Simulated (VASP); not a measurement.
Set up this calculation in VASP 6.6.1, as the native input.

| Quantity | Value |
| --- | --- |
| Task | single point |
| Functional | r2SCAN |
| Dispersion | rVV10 |
| Potentials or basis | VASP PAW PBE potentials, release 64 (Mg, H) |
| Cutoff | 660 eV |
| k mesh | 10 × 10 × 10 |
| Occupations | fermi-dirac, width 0.03 eV |
| Spin | no spin polarisation |
| Dipole correction | no |
| Further INCAR settings | ALGO = Normal; EDIFF = 1e-06; NBANDS = 9 |

The system is MgH2.

```xyz
3
Lattice="0.0000 2.3602 2.3602 2.3602 0.0000 2.3602 2.3602 2.3602 0.0000" Properties=species:S:1:pos:R:3 pbc="T T T"
Mg    0.0000    0.0000    0.0000
H     3.5404    3.5404    3.5404
H     1.1801    1.1801    1.1801
```

One way to write it, as run:

POSCAR

```
MgH2
1.0
    0.0000000000      2.3602475871      2.3602475871
    2.3602475871      0.0000000000      2.3602475871
    2.3602475871      2.3602475871      0.0000000000
Mg H
1 2
Direct
    0.0000000000      0.0000000000      0.0000000000
    0.7500000000      0.7500000000      0.7500000000
    0.2500000000      0.2500000000      0.2500000000
```

INCAR.step1

```
SYSTEM = MgH2
PREC = Accurate
ENCUT = 660
ISMEAR = -1
SIGMA = 0.03
LREAL = .FALSE.
LASPH = .TRUE.
NELM = 120
NBANDS = 9
GGA = PE
ALGO = Normal
EDIFF = 1E-5
LWAVE = .TRUE.
LCHARG = .FALSE.
GGA_COMPAT = .FALSE.
```

INCAR.step2

```
SYSTEM = MgH2
PREC = Accurate
ENCUT = 660
EDIFF = 1E-6
ISMEAR = -1
SIGMA = 0.03
LREAL = .FALSE.
LASPH = .TRUE.
NELM = 120
ALGO = Normal
ISIF = 2
LWAVE = .FALSE.
LCHARG = .FALSE.
METAGGA = R2SCAN
LMIXTAU = .TRUE.
LUSE_VDW = .TRUE.
IVDW_NL = 2
BPARAM = 11.95
CPARAM = 0.0093
NBANDS = 9
ISTART = 1
GGA_COMPAT = .FALSE.
```

KPOINTS

```
regular mesh
0
G
  10 10 10
  0 0 0
```

Potentials or basis: VASP PAW PBE potentials, release 64 (Mg, H).

Launch:

```sh
$ cat potpaw_PBE.64/Mg/POTCAR potpaw_PBE.64/H/POTCAR > POTCAR
$ cp INCAR.step1 INCAR
$ mpirun -np 1 vasp_std > vasp.out
$ cp INCAR.step2 INCAR
$ mpirun -np 1 vasp_std > vasp.out
```

Results of the run:

* Pressure: -0.6 GPa
* Band gap on the k mesh: zero (bands 2 and 3 overlap by 0.99 eV)

Caveat: the PAW data sets were made with another functional, which shifts forces and pressure a little.

Wall time 71 s on 1 thread of Intel Xeon 8481C (shared host), peak memory 0.27 GiB.
